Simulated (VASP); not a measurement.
Set up this calculation in VASP 6.6.1, as the native input.

```yaml
Task: single point
Functional: PBE
Potentials_or_basis: VASP PAW PBE potentials, release 64 (Mg)
Cutoff: 600 eV
k_mesh: 3 × 3 × 2
Occupations: methfessel-paxton, width 0.1 eV
Spin: no spin polarisation
Dipole_correction: no
Further_INCAR_settings: ALGO = Normal; EDIFF = 1e-06; NBANDS = 9
```

The structure of Mg lies in POSCAR:

```
Mg
1.0
    3.1947340000      0.0000000000      0.0000000000
   -1.5973670000      2.7667210000      0.0000000000
    0.0000000000      0.0000000000      5.1900560000
Mg
2
Direct
    0.3333330000      0.6666670000      0.2500000000
    0.6666670000      0.3333330000      0.7500000000
```

The input as run:

INCAR

```
SYSTEM = Mg
  PREC = Accurate
  ENCUT = 600
  EDIFF = 1E-6
  ISMEAR = 1
  SIGMA = 0.1
  LREAL = .FALSE.
  LASPH = .TRUE.
  NELM = 120
  ALGO = Normal
  ISIF = 2
  LWAVE = .FALSE.
  LCHARG = .FALSE.
  GGA = PE
  NBANDS = 9
  GGA_COMPAT = .FALSE.
```

KPOINTS

```
Automatic mesh
0
G
  3 3 2
  0 0 0
```

Potentials or basis: VASP PAW PBE potentials, release 64 (Mg).

Run with:

```console
$ cat potpaw_PBE.64/Mg/POTCAR > POTCAR
$ mpirun -np 1 vasp_std > vasp.out
```

It gave:

```yaml
Pressure: 0.6 GPa
Band_gap_on_the_k_mesh: zero (bands 2 and 3 overlap by 1.59 eV)
```

Caveat: the k points lie up to 0.76 Å⁻¹ apart, too coarse for converged energies and pressures of a metal.

Run time: 5.2 s on 1 thread of Intel(R) Xeon(R) Processor (Emerald Rapids), with other jobs on the host, peak memory 0.17 GiB.
